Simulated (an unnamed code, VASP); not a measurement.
# Two plane-wave programs on TiO2

INCAR

```
SYSTEM = TiO2
PREC = Accurate
ENCUT = 520
EDIFF = 1E-6
ISMEAR = 0
SIGMA = 0.01
LREAL = .FALSE.
LASPH = .TRUE.
NELM = 100
ALGO = Normal
ISIF = 2
LWAVE = .FALSE.
LCHARG = .FALSE.
GGA = PE
NBANDS = 33
```

File KPOINTS:

```
Automatic mesh
0
G
  8 8 8
  0 0 0
```

Contents of POSCAR:

```
TiO2
1.0
   -1.8605738704      1.8605738704      4.7519590520
    1.8605738704     -1.8605738704      4.7519590520
    1.8605738704      1.8605738704     -4.7519590520
Ti O
2 4
Direct
    0.7500000000      0.2500000000      0.5000000000
    0.0000000000      0.0000000000      0.0000000000
    0.5435651708      0.0435651708      0.5000000000
    0.7935651708      0.7935651708      0.0000000000
    0.2064348292      0.2064348292      0.0000000000
    0.9564348292      0.4564348292      0.5000000000
```

Input for the unnamed code:

```yaml
crystal:
  lattice:
    - [-1.8605738704, 1.8605738704, 4.751959052]
    - [1.8605738704, -1.8605738704, 4.751959052]
    - [1.8605738704, 1.8605738704, -4.751959052]
  atoms:
    - { symbol: Ti, position: [0.75, 0.25, 0.5] }
    - { symbol: Ti, position: [0.0, 0.0, 0.0] }
    - { symbol: O, position: [0.5435651708, 0.0435651708, 0.5] }
    - { symbol: O, position: [0.7935651708, 0.7935651708, 0.0] }
    - { symbol: O, position: [0.2064348292, 0.2064348292, 0.0] }
    - { symbol: O, position: [0.9564348292, 0.4564348292, 0.5] }
kpoints:
  mp_grid: { grid: [8, 8, 8] }
hamiltonian:
  xc: pbe
scf:
  occupations: { method: fixed }
  n_extra_bands: 5
output:
  forces: true
  stress: true
  eigenvalues: true
```

Alike in both runs: task single point; functional PBE; k mesh 8 × 8 × 8; no spin polarisation.

|  | VASP | unnamed code |
| --- | --- | --- |
| version | VASP 6.6.1 | unnamed code |
| potentials or method | VASP PAW PBE potentials, release 64 (Ti_sv, O) | plane waves, PAW |
| plane-wave cutoff (eV) | 520 | 420 |
| occupations | gaussian, width 0.01 eV | fixed |
| valence electrons in the cell | 48 | 48 |

The unnamed code gave:

| Property | Result |
| --- | --- |
| gap on the k mesh at the Fermi level (eV) | 2.31 |
| pressure (GPa) | 14.5 |
| traceless stress, the component that is largest in VASP (GPa) | 0.46 |
| rms of the force components (eV/Å) | 0.167 |

**Question.** What did VASP give for the same quantities?

**Answer.** gap on the k mesh at the Fermi level (eV): 2.29; pressure (GPa): 15.3; traceless stress, the component that is largest in VASP (GPa): 0.51; rms of the force components (eV/Å): 0.177.

Atom by atom the forces differ by 0.010 eV/Å (rms over components).

How long it took:

- unnamed code: 2.9 s of wall time on 2 threads of an Arm Neoverse V1, started by `dft run input.yaml --threads 2 --pin off --max-ram 3686MiB --backend cpu --events-out ev --progress --plain --runs-dir out`.

Each run was timed once on a shared host, so it is rough. A run may also have computed things that aren't shown. The unnamed code was a development build. These times show the scale of the cost.
